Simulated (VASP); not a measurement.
Zn, 2 atoms in the cell. The structure is hexagonal, space group P6_3/mmc (No. 194). Conventional cell: a = 2.560 Å, b = 2.560 Å, c = 4.799 Å, α = 90.00°, β = 90.00°, γ = 120.00°. Within 3.4 Å of Zn (site symmetry -6m2) lie 12 Zn at 2.56 to 2.82 Å. 

| Item | Value |
| --- | --- |
| Program | VASP 6.6.1 |
| Task | vibrations by perturbation theory |
| Functional | LDA |
| Potentials or basis | VASP PAW LDA potentials, release 64 (Zn) |
| Cutoff | 520 eV |
| k mesh | 18 × 18 × 8 |
| Occupations | fermi-dirac, width 0.15 eV |
| Spin | no spin polarisation |
| Dipole correction | no |
| Further INCAR settings | ALGO = Fast; EDIFF = 1e-08; IBRION = 8; NSW = 1 |

Potentials or basis: VASP PAW LDA potentials, release 64 (Zn).

The run is started by

```sh
$ cat potpaw_LDA.64/Zn/POTCAR > POTCAR
$ mpirun -np 1 vasp_std > vasp.out
```

Hardware: 1 thread of Intel(R) Xeon(R) 6975P-C (Granite Rapids) (shared host).

Question: Estimate the wall time of this run.

Answer: It took 4.2 min on 1 thread of Intel(R) Xeon(R) 6975P-C (Granite Rapids), on a shared host, peak memory 0.7 GiB. Counts: scf iterations 39, k points 185.
